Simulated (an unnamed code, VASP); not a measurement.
## CrO2: VASP beside the unnamed code

File POSCAR:

```
CrO2
1.0
    2.5992216588      0.0000000000      0.0000000000
   -1.2996108294      2.2509919866      0.0000000000
    0.0000000000      0.0000000000     28.8147732808
Cr O
1 2
Direct
    0.3333333333      0.6666666667      0.3123397818
    0.6666666667      0.3333333333      0.3520775872
    0.6666666667      0.3333333333      0.2726019764
```

Contents of INCAR.step1:

```
SYSTEM = CrO2
ALGO = Normal ; DIPOL = 0.5 0.5 0.312
EDIFF = 1E-5 ; ENCUT = 580
GGA = PE ; GGA_COMPAT = .False.
IDIPOL = 3 ; ISMEAR = 0
LASPH = .True. ; LCHARG = .False.
LDIPOL = .True. ; LREAL = .False.
LWAVE = .True. ; NBANDS = 20
NELM = 120 ; NELMDL = -8
PREC = Accurate ; SIGMA = 0.01
```

The input INCAR.step2:

```
SYSTEM = CrO2
ALGO = Normal ; DIPOL = 0.5 0.5 0.312
EDIFF = 1E-6 ; ENCUT = 580
GGA_COMPAT = .False. ; IDIPOL = 3
ISIF = 2 ; ISMEAR = 0
ISTART = 1 ; LASPH = .True.
LCHARG = .True. ; LDIPOL = .True.
LELF = .True. ; LMIXTAU = .True.
LREAL = .False. ; LVACPOTAV = .True.
LVHAR = .True. ; LWAVE = .False.
METAGGA = R2SCAN ; NBANDS = 20
NELM = 120 ; PREC = Accurate
SIGMA = 0.01
```

Contents of KPOINTS:

```
k-points
0
Gamma
  12 12 1
  0 0 0
```

Input for the unnamed code:

```yaml
crystal:
  lattice:
    - [2.5992216588, 0.0, 0.0]
    - [-1.2996108294, 2.2509919866, 0.0]
    - [0.0, 0.0, 28.8147732808]
  atoms:
    - { symbol: Cr, position: [0.3333333333, 0.6666666667, 0.3123397818] }
    - { symbol: O, position: [0.6666666667, 0.3333333333, 0.3520775872] }
    - { symbol: O, position: [0.6666666667, 0.3333333333, 0.2726019764] }
  periodic: [true, true, false]
kpoints:
  mp_grid: { grid: [12, 12, 1] }
  band_path:
    path: [[0.0, 0.0, 0.0], [0.5, 0.0, 0.0], [0.3333333333, 0.3333333333, 0.0]]
    npoints: 1
hamiltonian:
  xc: r2scan
scf:
  occupations: { method: fixed }
  n_extra_bands: 4
output:
  forces: true
  stress: true
  eigenvalues: true
```

Alike in both runs: task single point; functional r2SCAN; k mesh 12 × 12 × 1; no spin polarisation.

```csv
,VASP,unnamed code
version,VASP 6.6.1,unnamed code
potentials or method,"VASP PAW PBE potentials, release 64 (Cr_sv, O)","plane waves, PAW"
plane-wave cutoff (eV),580,500
occupations,"gaussian, width 0.01 eV",fixed
valence electrons in the cell,26,26
```

```csv
,VASP,unnamed code,unnamed code less VASP
gap on the k mesh at the Fermi level (eV),0.42,0.43,+0.009
rms of the force components (eV/Å),0.013,0.000,-0.0132
```

VASP's potentials were made for PBE, not for r2SCAN. Atom by atom the forces differ by 0.013 eV/Å (rms over components).

Time and hardware:

|  | VASP | unnamed code |
| --- | --- | --- |
| wall time | not given | 19 s |
| run on | 1 core | 2 threads |
| processor | Intel Xeon Platinum 8259CL (Skylake/Cascade Lake) | Arm Neoverse N1 |
| launch command | `mpirun -np 1 vasp_std > vasp.out` | `dft run input.yaml --threads 2 --pin off --max-ram 2764MiB --backend cpu --events-out ev --progress --plain --runs-dir out` |

Each run was timed once on a shared host, so it is rough. A run may also have computed things that aren't shown. The unnamed code was a development build.
